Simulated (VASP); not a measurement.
# TaN in VASP: single point with PBE

Aim: the single point of TaN with PBE.

Everything below comes from runs of VASP 6.6.1. Logs are shortened: lines on timing, memory, paths and dates and some standing lists are left out, and cuts for length are marked.

**1. The cell of the first run**

The cell holds a slab with vacuum, 16 atoms: a = 6.244 Å, b = 6.244 Å, c = 24.683 Å, α = 90.00°, β = 90.00°, γ = 120.00°.

**2. Single point, PBE**

INCAR reads:

```
  PREC = Accurate
  ENCUT = 520
  EDIFF = 1E-6
  ISMEAR = 1
  SIGMA = 0.1
  LREAL = F
  LASPH = T
  NELM = 120
  ALGO = Normal
  ISIF = 2
  LWAVE = F
  LCHARG = F
  LDIPOL = T
  IDIPOL = 3
  DIPOL = 0.5 0.5 0.664
  GGA = PE
  NBANDS = 78
  GGA_COMPAT = F
  NELMDL = -8
```

KPOINTS reads:

```
Automatic mesh
0
Gamma
  6 6 1
```

POSCAR reads:

```
TaN
1.0
    5.4073332884      3.1219253297      0.0000000000
   -5.4073332884      3.1219253297      0.0000000000
    0.0000000000      0.0000000000     24.6828476252
N Ta
8 8
Direct
    0.3333333333      0.0000000000      0.5810041050
    0.3390352426      0.5088261464      0.5933026119
    0.8364575705     -0.0057019092      0.5933026119
    0.8245071869      0.4968757629      0.5933026119
    0.6816422456      0.1764364744      0.6911223789
    0.6666666667      0.6666666667      0.6886697338
    0.1568968589      0.1718724378      0.6911223789
    0.1614608955      0.6516910878      0.6911223789
    0.4988639237      0.8423815520      0.6410171822
    0.4909517813      0.3231490383      0.6410171822
    1.0101842950      0.8344694096      0.6410171822
    1.0000000000      0.3333333333      0.6364462554
    0.8327828995     -0.0021891551      0.7371602874
    0.8316946121      0.5005504338      0.7371602874
    0.3333333333      0.0000000000      0.7334243524
    0.3355224884      0.5016387213      0.7371602874
```

Potentials or basis: VASP PAW PBE potentials, release 64 (N, Ta_pv).

Launch:

```bash
$ cat potpaw_PBE.64/N/POTCAR potpaw_PBE.64/Ta_pv/POTCAR > POTCAR
$ mpirun -np 1 vasp_std > vasp.out
```

OUTCAR:

```text
PREC = Accurate
   ENCUT = 520
   EDIFF = 1E-6
   ISMEAR = 1
   LREAL = F
   LASPH = T
   NELM = 120
   ISIF = 2
   GGA = PE
   NELMDL = -8

 ion  position               nearest neighbor table
   1  0.333  0.000  0.581-  10 2.29  11 2.29   9 2.29
   2  0.339  0.509  0.593-  12 2.12   9 2.15  10 2.17
   3  0.836  0.994  0.593-  12 2.12  11 2.15   9 2.17
   4  0.825  0.497  0.593-  12 2.12  10 2.15  11 2.17
   5  0.682  0.176  0.691-  14 2.09  13 2.12  15 2.15  12 2.19   9 2.19  10 2.21
   6  0.667  0.667  0.689-  13 2.15  14 2.15  16 2.15   9 2.20  11 2.20  10 2.20
   7  0.157  0.172  0.691-  13 2.09  16 2.12  15 2.15  12 2.19  10 2.19  11 2.21
   8  0.161  0.652  0.691-  16 2.09  14 2.12  15 2.15  12 2.19  11 2.19   9 2.21
   9  0.499  0.842  0.641-   2 2.15   3 2.17   5 2.19   6 2.20   8 2.21   1 2.29  15 2.87  13 2.98
                            16 3.00  10 3.03  11 3.03  12 3.10  12 3.15  11 3.22  10 3.22
  10  0.491  0.323  0.641-   4 2.15   2 2.17   7 2.19   6 2.20   5 2.21   1 2.29  15 2.87  16 2.98
                            14 3.00   9 3.03  11 3.03  12 3.10  12 3.15   9 3.22  11 3.22
  11  0.010  0.834  0.641-   3 2.15   4 2.17   8 2.19   6 2.20   7 2.21   1 2.29  15 2.87  14 2.98
                            13 3.00   9 3.03  10 3.03  12 3.10  12 3.15   9 3.22  10 3.22
  12  0.000  0.333  0.636-   3 2.12   2 2.12   4 2.12   7 2.19   5 2.19   8 2.19  14 3.08  13 3.08
                            16 3.08  10 3.10  11 3.10   9 3.10  11 3.15  10 3.15   9 3.15
  13  0.833  0.998  0.737-   7 2.09   5 2.12   6 2.15   9 2.98  11 3.00  12 3.08  16 3.10  14 3.10
                            15 3.12  15 3.13  14 3.14  16 3.14
  14  0.832  0.501  0.737-   5 2.09   8 2.12   6 2.15  11 2.98  10 3.00  12 3.08  13 3.10  16 3.10
                            15 3.12  15 3.13  16 3.14  13 3.14
  15  0.333  0.000  0.733-   7 2.15   8 2.15   5 2.15  10 2.87  11 2.87   9 2.87  16 3.12  13 3.12
                            14 3.12  14 3.13  13 3.13  16 3.13
  16  0.336  0.502  0.737-   8 2.09   7 2.12   6 2.15  10 2.98   9 3.00  12 3.08  13 3.10  14 3.10
                            15 3.12  15 3.13  14 3.14  13 3.14

  LATTYP: Found a hexagonal cell.
 ALAT       =     6.2438506593
 C/A-ratio  =     3.9531450978

  Lattice vectors:

 A1 = (   5.4073332884,   3.1219253297,   0.0000000000)
 A2 = (  -5.4073332884,   3.1219253297,   0.0000000000)
 A3 = (   0.0000000000,   0.0000000000,  24.6828476252)

Analysis of symmetry for initial positions (statically):
=====================================================================
 Subroutine PRICEL returns:
 Original cell was already a primitive cell.

 Routine SETGRP: Setting up the symmetry group for a
 hexagonal supercell.

 Subroutine GETGRP returns: Found  3 space group operations
 (whereof  1 operations were pure point group operations)
 out of a pool of 24 trial point group operations.

The static configuration has the point symmetry C_1 .
 The point group associated with its full space group is C_3 .

Analysis of symmetry for dynamics (positions and initial velocities):
=====================================================================
 Subroutine PRICEL returns:
 Original cell was already a primitive cell.

 Routine SETGRP: Setting up the symmetry group for a
 hexagonal supercell.

 Subroutine GETGRP returns: Found  3 space group operations
 (whereof  1 operations were pure point group operations)
 out of a pool of 24 trial point group operations.

The dynamic configuration has the point symmetry C_1 .
 The point group associated with its full space group is C_3 .

 Subroutine INISYM returns: Found  3 space group operations
 (whereof  1 operations are pure point group operations),
 and found     1 'primitive' translations

----------------------------------------------------------------------------------------

                                     Primitive cell

  volume of cell :     833.3567

  direct lattice vectors                    reciprocal lattice vectors
     5.407333288  3.121925330  0.000000000     0.092467021  0.160157578  0.000000000
    -5.407333288  3.121925330  0.000000000    -0.092467021  0.160157578  0.000000000
     0.000000000  0.000000000 24.682847625     0.000000000  0.000000000  0.040513964

  length of vectors
     6.243850659  6.243850659 24.682847625     0.184934042  0.184934042  0.040513964

  position of ions in fractional coordinates (direct lattice)
     0.333333333  0.000000000  0.581004105
     0.339035243  0.508826146  0.593302612
     0.836457571  0.994298091  0.593302612
     0.824507187  0.496875763  0.593302612
     0.681642246  0.176436474  0.691122379
[... 48 lines left out ...]

  Shift w.r.t. Gamma in fractional coordinates (k-lattice)
     0.000000000  0.000000000  0.000000000

 Subroutine IBZKPT returns following result:
 ===========================================

 Found      8 irreducible k-points:

 Following reciprocal coordinates:
            Coordinates               Weight
  0.000000  0.000000  0.000000      1.000000
  0.166667  0.000000  0.000000      6.000000
  0.333333  0.000000  0.000000      6.000000
  0.500000 -0.000000  0.000000      3.000000
  0.166667  0.166667  0.000000      6.000000
  0.333333  0.166667  0.000000      6.000000
 -0.333333  0.500000  0.000000      6.000000
  0.333333  0.333333  0.000000      2.000000
   k-points           NKPTS =      8   k-points in BZ     NKDIM =      8   number of bands    NBANDS=     78
   number of dos      NEDOS =    301   number of ions     NIONS =     16
   total plane-waves  NPLWV = 442368
   dimension x,y,z NGX =    48 NGY =   48 NGZ =  192
   dimension x,y,z NGXF=    96 NGYF=   96 NGZF=  384
   ions per type =               8   8
   NGX,Y,Z   is equivalent  to a cutoff of  12.78, 12.78, 12.93 a.u.
   NGXF,Y,Z  is equivalent  to a cutoff of  25.56, 25.56, 25.86 a.u.
 SYSTEM =  unknown system
   PREC   = accura    normal or accurate (medium, high low for compatibility)
   ISTART =      0    job   : 0-new  1-cont  2-samecut
   ICHARG =      2    charge: 1-file 2-atom 10-const
   ISPIN  =      1    spin polarized calculation?
   LNONCOLLINEAR =      F non collinear calculations
   LSORBIT =      F    spin-orbit coupling
   LASPH  =      T    aspherical Exc in radial PAW
   ENCUT  =  520.0 eV  38.22 Ry    6.18 a.u.  11.61 11.61 45.89*2*pi/ulx,y,z
   NELM   =    120;   NELMIN=  2; NELMDL= -8     # of ELM steps
   EDIFF  = 0.1E-05   stopping-criterion for ELM
   LREAL  =      F    real-space projection
   EDIFFG = 0.1E-04   stopping-criterion for IOM
   NSW    =      0    number of steps for IOM
   IBRION =     -1    ionic relax: 0-MD 1-quasi-New 2-CG
   NFREE  =      0    steps in history (QN), initial steepest desc. (CG)
   ISIF   =      2    stress and relaxation
   ISYM   =      2    0-nonsym 1-usesym 2-fastsym
   POTIM  = 0.5000    time-step for ionic-motion
   TEBEG  =    0.0;   TEEND  =   0.0 temperature during run
   PSTRESS=    0.0 pullay stress
   NELECT =     128.0000    total number of electrons
   NUPDOWN=      -1.0000    fix difference up-down
   EMIN   =  10.00;   EMAX   =-10.00  energy-range for DOS
   EFERMI =   0.00;   METHOD = LEGACY
   ISMEAR =     1;   SIGMA  =   0.10  broadening in eV -4-tet -1-fermi 0-gaus
   EFERMI_NEDOS =   21; number of points for ismear=-14 and -15
   IALGO  =     38    algorithm
   IMIX   =      4    mixing-type and parameters
     AMIX     =   0.40;   BMIX     =  1.00
     AMIX_MAG =   1.60;   BMIX_MAG =  1.00
  volume/ion in A,a.u.               =      52.08       351.49
  Fermi-wavevector in a.u.,A,eV,Ry     =   0.876734  1.656787 10.458288  0.768663
  Thomas-Fermi vector in A             =   1.996585
   LORBIT       =      0    0 simple, 1 ext, 2 COOP (PROOUT), +10 PAW based schemes
   GGA     = PE    functional components
   LHFCALC =     F    Hartree Fock is set to
   AEXX    =    0.0000 exact exchange contribution
   IVDW    =     0    specifies the selected vdW correction
   LEPSILON=     F    determine dielectric tensor
   LRPA    =     F    only Hartree local field effects (RPA)
 non-spin polarized calculation
 Methfessel and Paxton  Order N= 1 SIGMA  =   0.10
  energy-cutoff  :      520.00
  volume of cell :      833.36
 maximum number of plane-waves:     22502
 NGX is ok and might be reduce to    48
   NGX = 23   NGY = 23   NGZ = 91

 dipolmoment           0.000000      0.000000      1.463668 electrons x Angstroem

 number of electron     127.9999995 magnetization

 dipolmoment           0.000000      0.000000     -0.515685 electrons x Angstroem

 Free energy of the ion-electron system (eV)
  ---------------------------------------------------
  ext. energy  EPLUGINS =         0.00000000
  ---------------------------------------------------
  free energy    TOTEN  =      -163.91203633 eV

  energy without entropy =     -163.91473765  energy(sigma->0) =     -163.91293677

 E-fermi :  -3.4016     XC(G=0):  -3.5971

 val. band max:       -3.4364665094   @ k =   0.0000   0.0000   0.0000
 cond. band min:      -3.3914619403   @ k =   0.0000   0.0000   0.0000
 fundamental gap:      0.0450045692
 Fermi energy:        -3.4015858873

 k-point     1 :       0.0000    0.0000    0.0000
  band No.  band energies     occupation
      1     -38.8847      2.00000
      2     -38.8847      2.00000
      3     -38.8706      2.00000
      4     -38.8397      2.00000
      5     -38.6923      2.00000
      6     -38.6923      2.00000
[... 621 lines left out ...]
     75      -0.9101      0.00000
     76      -0.5486      0.00000
 [bands above 76 left out]

------------------------ aborting loop because EDIFF is reached ----------------------------------------

 vacuum level on the upper side and lower side of the slab       (xc-potential included)        -1.489         1.217

  FORCE on cell =-STRESS in cart. coord.  units (eV):
  Direction    XX          YY          ZZ          XY          YZ          ZX
  --------------------------------------------------------------------------------------
  -------------------------------------------------------------------------------------
  Total      -10.3723517    -10.3723517      0.0211946     -0.0000001      0.0000000      0.0000000
  in kB      -19.9414580    -19.9414580      0.0407478     -0.0000001      0.0000000      0.0000000
  external PRESSURE =     -13.2807227 kB  Pullay stress =       0.0000000 kB

 VOLUME and BASIS-vectors are now :
 -----------------------------------------------------------------------------
  energy-cutoff  :      520.00
  volume of cell :      833.36
      direct lattice vectors                 reciprocal lattice vectors
     5.407333288  3.121925330  0.000000000     0.092467021  0.160157578  0.000000000
    -5.407333288  3.121925330  0.000000000    -0.092467021  0.160157578  0.000000000
     0.000000000  0.000000000 24.682847625     0.000000000  0.000000000  0.040513964

 POSITION                                       TOTAL-FORCE (eV/Angst)
 -----------------------------------------------------------------------------------
      1.80244      1.04064     14.34084        -0.000000      0.000000      5.714740
     -0.91812      2.64696     14.64440        -0.052465     -0.739177      3.084137
     -0.85350      5.71548     14.64440        -0.613913      0.415024      3.084137
      1.77161      4.12526     14.64440         0.666378      0.324152      3.084137
      2.73182      2.67886     17.05887        -0.064402     -0.368133     -0.170855
      0.00000      4.16257     16.99833        -0.000000      0.000000      0.418099
[... 8 lines left out ...]
      1.80244      1.04064     18.10300        -0.000000      0.000000      2.767063
     -0.89825      2.61355     18.19522         0.155851      0.171314      1.785732
 -----------------------------------------------------------------------------------
    total drift:                                0.000001     -0.000001     -0.000426

  FREE ENERGIE OF THE ION-ELECTRON SYSTEM (eV)
  ---------------------------------------------------
  free  energy   TOTEN  =      -163.9120363325 eV

  energy  without entropy=     -163.9147376537  energy(sigma->0) =     -163.91293677

 vacuum level on the upper side and lower side of the slab         1.477         4.233
```

Wall time 24 min (1 thread of Intel Xeon Platinum 8375C at 2.90GHz (Ice Lake), shared host); peak memory 1 GiB.

Results:

- Free energy: -163.9120 eV
- Largest force: 6.003 eV/Å
- Band gap on the k mesh: zero (filled and empty bands touch)

Forces in eV/Å, atoms in the order of the input:
```
N    0.000  0.000  5.715
N   -0.052 -0.739  3.084
N   -0.614  0.415  3.084
N    0.666  0.324  3.084
N   -0.064 -0.368 -0.171
N    0.000  0.000  0.418
N    0.351  0.128 -0.171
N   -0.287  0.240 -0.171
Ta   1.406 -0.271 -5.829
Ta  -0.469  1.353 -5.829
Ta  -0.938 -1.083 -5.829
Ta   0.000  0.000 -5.508
Ta   0.070 -0.221  1.786
Ta  -0.226  0.049  1.786
Ta   0.000  0.000  2.767
Ta   0.156  0.171  1.786
```

Levels at points of the mesh, in eV from the Fermi level:
| k point | band 62 | band 63 | band 64 | band 65 | band 66 | band 67 |
| --- | --- | --- | --- | --- | --- | --- |
| (0.00, 0.00, 0.00) | -0.06 | -0.03 | 0.01 | 0.01 | 0.62 | 1.29 |
| (0.50, 0.00, 0.00) | -0.64 | -0.59 | -0.31 | 0.55 | 0.72 | 0.82 |

Caveat: spin-orbit coupling is left out, which moves the levels of the heavy elements.

The gap in the log of VASP goes by the Fermi energy; the results here count the filled bands.